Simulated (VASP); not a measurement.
Crystal: Bi2Te5.

```xyz
7
Lattice="8.7839 0.0000 0.0000 0.0000 8.7839 0.0000 0.0000 0.0000 3.3060" Properties=species:S:1:pos:R:3 pbc="T T T"
Bi    4.3920    0.0000    0.0000
Bi    0.0000    4.3920    0.0000
Te    6.4909    6.4909    0.0000
Te    2.2930    2.2930    0.0000
Te    2.2930    6.4909    0.0000
Te    6.4909    2.2930    0.0000
Te    4.3920    4.3920    1.6530
```

The cell was generated, and may not be a known phase.

| Quantity | Value |
| --- | --- |
| Program | VASP 6.6.1 |
| Task | relaxation of cell and atoms |
| Functional | PBE |
| Potentials or basis | VASP PAW PBE potentials, release 64 (Bi_d, Te) |
| Cutoff | 600 eV |
| k mesh | 2 × 2 × 6 |
| Occupations | gaussian, width 0.1 eV |
| Spin | no spin polarisation |

At the start: pressure 0.7 GPa; volume 36.44 Å³/atom.

Problem. How do energy, volume and symmetry change on relaxing?

Solution. Over 13 steps the energy falls by 21.4 meV/atom and the volume is 37.79 Å³/atom (+3.7 %); space group P4/mmm (No. 123, to 0.1 Å) before and after.

The path:
```
step  energy change (eV)  largest force (eV/Å)  pressure (GPa)  volume (Å³)
   1              0.0000                0.1242            0.68       255.08
   2             -0.1132                0.1339           -0.18       260.70
   3             -0.1171                0.1437           -0.35       262.27
   4             -0.1173                0.1416           -0.33       261.96
   5             -0.1224                0.1065            0.17       259.24
   6             -0.1224                0.1088            0.15       259.40
   7             -0.1262                0.1002            0.15       259.68
   8             -0.1357                0.0732            0.16       260.51
   9             -0.1471                0.0165            0.21       262.18
  10             -0.1268                0.1932            0.39       265.53
  11             -0.1484                0.0059            0.24       262.70
  12             -0.1348                0.0734           -0.82       270.04
  13             -0.1501                0.0153           -0.05       264.54
```

Final structure:
```yaml
crystal:
  lattice:
    - [9.03498, 0.00000, 0.00000]
    - [0.00000, 9.03498, 0.00000]
    - [0.00000, 0.00000, 3.24064]
  atoms:
    - { symbol: Bi, position: [0.50000, 0.00000, 0.00000] }
    - { symbol: Bi, position: [0.00000, 0.50000, 0.00000] }
    - { symbol: Te, position: [0.72987, 0.72987, 0.00000] }
    - { symbol: Te, position: [0.27013, 0.27013, 0.00000] }
    - { symbol: Te, position: [0.27013, 0.72987, 0.00000] }
    - { symbol: Te, position: [0.72987, 0.27013, 0.00000] }
    - { symbol: Te, position: [0.50000, 0.50000, 0.50000] }
```

Timing: the PBE cell relaxation behind this (7 atoms in its input) took 9.6 min on one MPI rank of Intel Xeon 6975P-C (Granite Rapids). The command was `mpirun -np 1 vasp_std > vasp.out`. The host was shared with other jobs.
